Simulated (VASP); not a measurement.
# B3Pd (I4_1/amd) in VASP: single point with PBE

Aim: the single point of B3Pd with PBE.

All numbers are computed with VASP 6.6.1; they aren't measurements. Logs are shortened: lines on timing, memory, paths and dates and some standing lists are left out, and cuts for length are marked.

## Step 1: The cell of the first run

Symmetry: I4_1/amd, No. 141, tetragonal system. The conventional cell has a = 6.204 Å, b = 6.204 Å, c = 4.479 Å, α = 90.00°, β = 90.00°, γ = 90.00°. B (site symmetry 2/m) has 2 B at 1.65 Å and 2 Pd at 2.29 Å within 2.3 Å. B (site symmetry -4m2) has 4 B at 1.65 Å and 2 Pd at 2.24 Å within 2.3 Å. Pd (site symmetry -4m2) has 6 B at 2.24 to 2.29 Å within 3.0 Å.

The cell was generated, and may not be a known phase.

## Step 2: Single point, PBE

INCAR

```
  PREC = Accurate
  ENCUT = 500
  EDIFF = 1E-6
  ISMEAR = 0
  SIGMA = 0.2
  LREAL = F
  LASPH = T
  NELM = 120
  ALGO = Normal
  ISIF = 2
  LWAVE = F
  LCHARG = F
  GGA = PE
  NBANDS = 29
  GGA_COMPAT = F
```

KPOINTS

```
Automatic mesh
0
Gamma
  4 4 4
```

POSCAR

```
B3Pd
1.0
   -3.1017619635      3.1017619635      2.2395103138
    3.1017619635     -3.1017619635      2.2395103138
    3.1017619635      3.1017619635     -2.2395103138
B Pd
6 2
Direct
    0.8750000000      0.1250000000      0.7500000000
    0.3750000000      0.1250000000      0.2500000000
    0.8750000000      0.6250000000      0.7500000000
    0.8750000000      0.1250000000      0.2500000000
    0.7500000000      0.2500000000      0.5000000000
    0.0000000000      0.0000000000      0.0000000000
    0.5000000000      0.5000000000      0.0000000000
    0.2500000000      0.7500000000      0.5000000000
```

Potentials or basis: VASP PAW PBE potentials, release 64 (B, Pd).

Launch:

```bash
> cat potpaw_PBE.64/B/POTCAR potpaw_PBE.64/Pd/POTCAR > POTCAR
> mpirun -np 1 vasp_std > vasp.out
```

OUTCAR:

```text
PREC = Accurate
   ENCUT = 500
   EDIFF = 1E-6
   ISMEAR = 0
   LREAL = F
   LASPH = T
   NELM = 120
   ISIF = 2
   GGA = PE

 ion  position               nearest neighbor table
   1  0.875  0.125  0.750-   5 1.65   6 1.65   7 2.29   8 2.29
   2  0.375  0.125  0.250-   5 1.65   6 1.65   7 2.29   8 2.29
   3  0.875  0.625  0.750-   5 1.65   6 1.65   7 2.29   8 2.29
   4  0.875  0.125  0.250-   5 1.65   6 1.65   8 2.29   7 2.29
   5  0.750  0.250  0.500-   1 1.65   4 1.65   3 1.65   2 1.65   8 2.24   8 2.24
   6  0.000  0.000  0.000-   1 1.65   4 1.65   3 1.65   2 1.65   7 2.24   7 2.24
   7  0.500  0.500  0.000-   6 2.24   6 2.24   1 2.29   4 2.29   3 2.29   2 2.29   8 3.30   8 3.30
                             8 3.30   8 3.30
   8  0.250  0.750  0.500-   5 2.24   5 2.24   4 2.29   1 2.29   3 2.29   2 2.29   7 3.30   7 3.30
                             7 3.30   7 3.30

  LATTYP: Found a body centered tetragonal cell.
 ALAT       =     6.2035239270
 C/A-ratio  =     0.7220123079

  Lattice vectors:

 A1 = (  -3.1017619635,   3.1017619635,   2.2395103138)
 A2 = (   3.1017619635,  -3.1017619635,   2.2395103138)
 A3 = (   3.1017619635,   3.1017619635,  -2.2395103138)

Analysis of symmetry for initial positions (statically):
=====================================================================
 Subroutine PRICEL returns:
 Original cell was already a primitive cell.

 Routine SETGRP: Setting up the symmetry group for a
 body centered tetragonal supercell.

 Subroutine GETGRP returns: Found 16 space group operations
 (whereof  8 operations were pure point group operations)
 out of a pool of 16 trial point group operations.

The static configuration has the point symmetry D_2d.
 The point group associated with its full space group is D_4h.

Analysis of symmetry for dynamics (positions and initial velocities):
=====================================================================
 Subroutine PRICEL returns:
 Original cell was already a primitive cell.

 Routine SETGRP: Setting up the symmetry group for a
 body centered tetragonal supercell.

 Subroutine GETGRP returns: Found 16 space group operations
 (whereof  8 operations were pure point group operations)
 out of a pool of 16 trial point group operations.

The dynamic configuration has the point symmetry D_2d.
 The point group associated with its full space group is D_4h.

 Subroutine INISYM returns: Found 16 space group operations
 (whereof  8 operations are pure point group operations),
 and found     1 'primitive' translations

----------------------------------------------------------------------------------------

                                     Primitive cell

  volume of cell :      86.1847

  direct lattice vectors                    reciprocal lattice vectors
    -3.101761963  3.101761963  2.239510314     0.000000000  0.161198701  0.223263093
     3.101761963 -3.101761963  2.239510314     0.161198701  0.000000000  0.223263093
     3.101761963  3.101761963 -2.239510314     0.161198701  0.161198701  0.000000000

  length of vectors
     4.925166089  4.925166089  4.925166089     0.275375072  0.275375072  0.227969389

  position of ions in fractional coordinates (direct lattice)
     0.875000000  0.125000000  0.750000000
     0.375000000  0.125000000  0.250000000
     0.875000000  0.625000000  0.750000000
     0.875000000  0.125000000  0.250000000
     0.750000000  0.250000000  0.500000000
     0.000000000  0.000000000  0.000000000
     0.500000000  0.500000000  0.000000000
     0.250000000  0.750000000  0.500000000

  ion indices of the primitive-cell ions
   primitive index   ion index
                 1           1
                 2           2
                 3           3
                 4           4
                 5           5
                 6           6
                 7           7
                 8           8

----------------------------------------------------------------------------------------

 KPOINTS: Automatic mesh

Automatic generation of k-mesh.
 Grid dimensions read from file:
 generate k-points for:    4    4    4

 Generating k-lattice:

  Cartesian coordinates                     Fractional coordinates (reciprocal lattice)
     0.000000000  0.040299675  0.055815773     0.250000000  0.000000000  0.000000000
     0.040299675  0.000000000  0.055815773     0.000000000  0.250000000  0.000000000
     0.040299675  0.040299675  0.000000000     0.000000000  0.000000000  0.250000000

  Length of vectors
     0.068843768  0.068843768  0.056992347

  Shift w.r.t. Gamma in fractional coordinates (k-lattice)
     0.000000000  0.000000000  0.000000000

 Subroutine IBZKPT returns following result:
 ===========================================

 Found     13 irreducible k-points:

 Following reciprocal coordinates:
            Coordinates               Weight
  0.000000  0.000000  0.000000      1.000000
  0.250000  0.000000 -0.000000      8.000000
  0.500000  0.000000 -0.000000      4.000000
  0.250000  0.250000 -0.000000      8.000000
  0.500000  0.250000  0.000000     16.000000
 -0.250000  0.250000  0.000000      4.000000
  0.500000  0.500000 -0.000000      2.000000
  0.250000  0.250000  0.250000      2.000000
 -0.250000  0.250000  0.250000      4.000000
  0.500000  0.500000  0.250000      4.000000
 -0.250000  0.500000  0.250000      8.000000
 -0.250000 -0.250000  0.250000      2.000000
  0.500000  0.500000  0.500000      1.000000
   k-points           NKPTS =     13   k-points in BZ     NKDIM =     13   number of bands    NBANDS=     29
   number of dos      NEDOS =    301   number of ions     NIONS =      8
   total plane-waves  NPLWV =  46656
   dimension x,y,z NGX =    36 NGY =   36 NGZ =   36
   dimension x,y,z NGXF=    72 NGYF=   72 NGZF=   72
   ions per type =               6   2
   NGX,Y,Z   is equivalent  to a cutoff of  12.15, 12.15, 12.15 a.u.
   NGXF,Y,Z  is equivalent  to a cutoff of  24.30, 24.30, 24.30 a.u.
 SYSTEM =  unknown system
   PREC   = accura    normal or accurate (medium, high low for compatibility)
   ISTART =      0    job   : 0-new  1-cont  2-samecut
   ICHARG =      2    charge: 1-file 2-atom 10-const
   ISPIN  =      1    spin polarized calculation?
   LNONCOLLINEAR =      F non collinear calculations
   LSORBIT =      F    spin-orbit coupling
   LASPH  =      T    aspherical Exc in radial PAW
   ENCUT  =  500.0 eV  36.75 Ry    6.06 a.u.   8.98  8.98  8.98*2*pi/ulx,y,z
   NELM   =    120;   NELMIN=  2; NELMDL= -5     # of ELM steps
   EDIFF  = 0.1E-05   stopping-criterion for ELM
   LREAL  =      F    real-space projection
[... 7 lines left out ...]
   TEBEG  =    0.0;   TEEND  =   0.0 temperature during run
   PSTRESS=    0.0 pullay stress
   NELECT =      38.0000    total number of electrons
   NUPDOWN=      -1.0000    fix difference up-down
   EMIN   =  10.00;   EMAX   =-10.00  energy-range for DOS
   EFERMI =   0.00;   METHOD = LEGACY
   ISMEAR =     0;   SIGMA  =   0.20  broadening in eV -4-tet -1-fermi 0-gaus
   EFERMI_NEDOS =   21; number of points for ismear=-14 and -15
   IALGO  =     38    algorithm
   IMIX   =      4    mixing-type and parameters
     AMIX     =   0.40;   BMIX     =  1.00
     AMIX_MAG =   1.60;   BMIX_MAG =  1.00
  volume/ion in A,a.u.               =      10.77        72.70
  Fermi-wavevector in a.u.,A,eV,Ry     =   1.246023  2.354642 21.124040  1.552573
  Thomas-Fermi vector in A             =   2.380219
   LORBIT       =      0    0 simple, 1 ext, 2 COOP (PROOUT), +10 PAW based schemes
   GGA     = PE    functional components
   LHFCALC =     F    Hartree Fock is set to
   AEXX    =    0.0000 exact exchange contribution
   IVDW    =     0    specifies the selected vdW correction
   LEPSILON=     F    determine dielectric tensor
   LRPA    =     F    only Hartree local field effects (RPA)
 non-spin polarized calculation
 Gauss-broadening in eV      SIGMA  =   0.20
  energy-cutoff  :      500.00
  volume of cell :       86.18
 maximum number of plane-waves:      2200
   NGX = 17   NGY = 17   NGZ = 17

 number of electron      38.0000011 magnetization

 Free energy of the ion-electron system (eV)
  ---------------------------------------------------
  ext. energy  EPLUGINS =         0.00000000
  ---------------------------------------------------
  free energy    TOTEN  =       -46.42916036 eV

  energy without entropy =      -46.39586652  energy(sigma->0) =      -46.41251344

 E-fermi :   6.5517     XC(G=0): -11.3519

 val. band max:        6.5107845187   @ k =  -0.2500  -0.2500   0.2500
 cond. band min:       6.6442263815   @ k =   0.2500   0.2500  -0.0000
 fundamental gap:      0.1334418628
 Fermi energy:         6.5516651448

 k-point     1 :       0.0000    0.0000    0.0000
  band No.  band energies     occupation
      1      -6.8336      2.00000
      2      -4.0275      2.00000
      3      -1.4410      2.00000
      4      -1.4410      2.00000
      5       0.8024      2.00000
      6       0.8024      2.00000
[... 21 lines left out ...]
     28      11.6792      0.00000
     29      11.6792      0.00000

 k-point     2 :       0.2500    0.0000   -0.0000
  band No.  band energies     occupation
      1      -6.3445      2.00000
      2      -4.1038      2.00000
      3      -2.0354      2.00000
      4      -1.5167      2.00000
      5      -0.0437      2.00000
      6       0.4143      2.00000
[... 21 lines left out ...]
     28      12.9748      0.00000
     29      13.9891      0.00000

 k-point     3 :       0.5000    0.0000   -0.0000
  band No.  band energies     occupation
      1      -5.5420      2.00000
      2      -4.4383      2.00000
      3      -2.4241      2.00000
      4      -1.5195      2.00000
      5      -0.9626      2.00000
      6      -0.3275      2.00000
[... 21 lines left out ...]
     28      14.0260      0.00000
     29      14.3385      0.00000

 k-point     4 :       0.2500    0.2500   -0.0000
  band No.  band energies     occupation
      1      -5.5571      2.00000
      2      -4.3957      2.00000
      3      -2.4104      2.00000
      4      -1.7296      2.00000
      5      -0.6694      2.00000
      6      -0.5325      2.00000
[... 21 lines left out ...]
     28      13.3555      0.00000
     29      14.0605      0.00000

 k-point     5 :       0.5000    0.2500    0.0000
  band No.  band energies     occupation
      1      -5.8127      2.00000
      2      -4.9067      2.00000
      3      -1.9696      2.00000
      4      -1.2210      2.00000
      5      -0.6175      2.00000
      6       0.1342      2.00000
[... 21 lines left out ...]
     28      12.8062      0.00000
     29      13.6652      0.00000
[... 158 lines left out ...]
     28      12.2072      0.00000
     29      13.8011      0.00000

 k-point    11 :      -0.2500    0.5000    0.2500
  band No.  band energies     occupation
      1      -5.5187      2.00000
      2      -4.8643      2.00000
      3      -2.5427      2.00000
      4      -2.2083      2.00000
      5      -0.2107      2.00000
      6       0.8447      2.00000
[... 21 lines left out ...]
     28      12.7516      0.00000
     29      13.4805      0.00000

 k-point    12 :      -0.2500   -0.2500    0.2500
  band No.  band energies     occupation
      1      -5.7400      2.00000
      2      -3.8316      2.00000
      3      -2.4550      2.00000
      4      -2.4550      2.00000
      5      -0.8892      2.00000
      6      -0.1747      2.00000
[... 21 lines left out ...]
     28      12.9369      0.00000
     29      14.1778      0.00000

 k-point    13 :       0.5000    0.5000    0.5000
  band No.  band energies     occupation
      1      -5.3446      2.00000
      2      -5.3446      2.00000
      3      -2.6348      2.00000
      4      -2.6348      2.00000
      5       1.5506      2.00000
      6       1.5506      2.00000
[... 21 lines left out ...]
     28      12.9207      0.00000
     29      13.1892      0.00000

------------------------ aborting loop because EDIFF is reached ----------------------------------------

  FORCE on cell =-STRESS in cart. coord.  units (eV):
  Direction    XX          YY          ZZ          XY          YZ          ZX
  --------------------------------------------------------------------------------------
  -------------------------------------------------------------------------------------
  Total        0.3299987      0.3299987      0.0647360      0.0000000     -0.0000000      0.0000000
  in kB        6.1346921      6.1346921      1.2034455      0.0000000     -0.0000000      0.0000000
  external PRESSURE =       4.4909432 kB  Pullay stress =       0.0000000 kB

 VOLUME and BASIS-vectors are now :
 -----------------------------------------------------------------------------
  energy-cutoff  :      500.00
  volume of cell :       86.18
      direct lattice vectors                 reciprocal lattice vectors
    -3.101761963  3.101761963  2.239510314     0.000000000  0.161198701  0.223263093
     3.101761963 -3.101761963  2.239510314     0.161198701  0.000000000  0.223263093
     3.101761963  3.101761963 -2.239510314     0.161198701  0.161198701  0.000000000

 POSITION                                       TOTAL-FORCE (eV/Angst)
 -----------------------------------------------------------------------------------
      0.00000      4.65264      0.55988         0.000000      0.000000     -0.000000
     -0.00000      1.55088      0.55988         0.000000      0.000000     -0.000000
      1.55088      3.10176      1.67963         0.000000      0.000000     -0.000000
     -1.55088      3.10176      1.67963         0.000000      0.000000     -0.000000
     -0.00000      3.10176      1.11976         0.000000      0.000000     -0.000000
      0.00000      0.00000      0.00000         0.000000     -0.000000      0.000000
      0.00000      0.00000      2.23951         0.000000     -0.000000      0.000000
      3.10176     -0.00000      1.11976        -0.000000     -0.000000     -0.000000
 -----------------------------------------------------------------------------------
    total drift:                                0.000000      0.000000      0.000000

  FREE ENERGIE OF THE ION-ELECTRON SYSTEM (eV)
  ---------------------------------------------------
  free  energy   TOTEN  =       -46.4291603610 eV

  energy  without entropy=      -46.3958665180  energy(sigma->0) =      -46.41251344
```

Run time: 45 s. Hardware: 1 thread of Intel Xeon 8481C, shared host; peak memory 0.21 GiB.

Results:

| Quantity | Value |
| --- | --- |
| Free energy | -46.4292 eV |
| Pressure | 0.4 GPa |
| Band gap on the k mesh | zero (bands 19 and 20 overlap by 1.21 eV) |

Levels at points of the mesh, in eV from the Fermi level:
| k point | band 16 | band 17 | band 18 | band 19 | band 20 | band 21 | band 22 | band 23 |
| --- | --- | --- | --- | --- | --- | --- | --- | --- |
| (0.00, 0.00, 0.00) | -2.33 | -1.99 | -1.68 | -0.45 | -0.32 | 2.41 | 2.79 | 2.79 |
| (0.50, 0.00, 0.00) | -1.82 | -1.71 | -1.61 | -1.09 | 1.05 | 1.11 | 1.28 | 2.30 |
| (0.50, 0.50, 0.00) | -2.44 | -2.43 | -2.43 | 0.89 | 0.89 | 1.02 | 1.02 | 2.06 |
| (0.50, 0.50, 0.50) | -2.85 | -2.02 | -2.02 | 0.23 | 0.23 | 1.25 | 1.25 | 3.32 |

Caveat: the k points lie up to 0.43 Å⁻¹ apart, too coarse for converged energies and pressures of a metal.

The gap in the log of VASP goes by the Fermi energy; the results here count the filled bands.